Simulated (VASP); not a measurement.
A run of VASP 6.6.1:

File INCAR:

```
SYSTEM = Al5InAs6
  PREC = Accurate
  ENCUT = 600
  EDIFF = 1E-6
  ISMEAR = 0
  SIGMA = 0.1
  LREAL = .FALSE.
  LASPH = .TRUE.
  NELM = 80
  ALGO = Normal
  ISIF = 3
  LWAVE = .FALSE.
  LCHARG = .FALSE.
  GGA = PE
  IBRION = 2
  NSW = 90
  EDIFFG = -0.04
```

File KPOINTS:

```
Automatic mesh
0
G
  3 3 3
  0 0 0
```

The input POSCAR:

```
Al5InAs6
1.0
    3.3480581200      1.9330022600      6.3564685600
   -3.3480581200      1.9330022600      6.3564685600
    0.0000000000     -3.8660045200      6.3564685600
Al In As
5 1 6
Direct
    0.8331372900      0.1664706300      0.4998039600
    0.1664706300      0.4998039600      0.8331372900
    0.4998039600      0.8331372900      0.1664706300
    0.9998039600      0.9998039600      0.9998039600
    0.6664706300      0.6664706300      0.6664706300
    0.3331372900      0.3331372900      0.3331372900
    0.7083627200      0.0416960500      0.3750293900
    0.0416960500      0.3750293900      0.7083627200
    0.3750293900      0.7083627200      0.0416960500
    0.8750293900      0.8750293900      0.8750293900
    0.2083627200      0.2083627200      0.2083627200
    0.5416960500      0.5416960500      0.5416960500
```

Potentials or basis: VASP PAW PBE potentials, release 64 (Al, In_d, As).

Launch:

```bash
$ cat potpaw_PBE.64/Al/POTCAR potpaw_PBE.64/In_d/POTCAR potpaw_PBE.64/As/POTCAR > POTCAR
$ mpirun -np 1 vasp_std > vasp.out
```

Hardware: 1 thread of AMD EPYC 9R45 (Zen 5), with other jobs on the host.

Q: Estimate the wall time of this run.

A: Wall time 8.6 min on 1 thread of AMD EPYC 9R45 (Zen 5), with other jobs on the host, peak memory 0.53 GiB. Counts: scf iterations 96, k points 6, ion steps 12.
